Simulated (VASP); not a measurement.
**LiTmH4: single point with PBE**

Crystal: LiTmH4.

```xyz
6
Lattice="4.3359 0.0000 0.0000 -2.1680 3.7550 0.0000 0.0000 0.0000 2.9023" Properties=species:S:1:pos:R:3 pbc="T T T"
Li    0.0000    0.0000    0.0000
Tm    2.1680    1.2517    0.0000
H     0.0000    2.5033    0.0000
H     1.0628    3.1170    1.4511
H    -1.0628    3.1170    1.4511
H     0.0000    1.2761    1.4511
```

| Quantity | Value |
| --- | --- |
| Program | VASP 6.6.1 |
| Task | single point |
| Functional | PBE |
| Potentials or basis | VASP PAW PBE potentials, release 64 (Li_sv, Tm, H) |
| Cutoff | 750 eV |
| k mesh | 3 × 3 × 3 |
| Occupations | gaussian, width 0.15 eV |
| Spin | no spin polarisation |
| Dipole correction | no |
| Further INCAR settings | ALGO = Normal; EDIFF = 1e-06; NBANDS = 24 |

- Pressure: 1.3 GPa
- Largest force: 0.067 eV/Å
- Band gap on the k mesh: zero (band 15 reaches 2.08 eV, above the bottom of band 16 at 2.07 eV)

Forces in eV/Å, atoms in the order of the input:
```
Li   0.000  0.000  0.000
Tm   0.000  0.000  0.000
H    0.000  0.000  0.000
H    0.058  0.033  0.000
H   -0.058  0.033  0.000
H    0.000 -0.067  0.000
```

Stress tensor (GPa, compression positive):
```
1.21 0.00 0.00
0.00 1.21 0.00
0.00 0.00 1.38
```

Levels at points of the mesh, in eV from the Fermi level:
```tsv
k point	band 12	band 13	band 14	band 15	band 16	band 17	band 18	band 19
(0.00, 0.00, 0.00)	-0.21	-0.21	-0.20	-0.15	0.05	2.62	6.45	6.45
```

Wall time 39 s on 1 thread of Intel(R) Xeon(R) Platinum 8488C (Sapphire Rapids) (shared host), peak memory 0.21 GiB.

Caveat: the k points lie up to 0.72 Å⁻¹ apart; spin-orbit coupling is left out, which moves the levels of the heavy elements; without U or exact exchange the f levels are misplaced, which can close gaps and shift moments and volumes. Spin polarisation is off, so any magnetic state and its effect on volume and gap are missing.
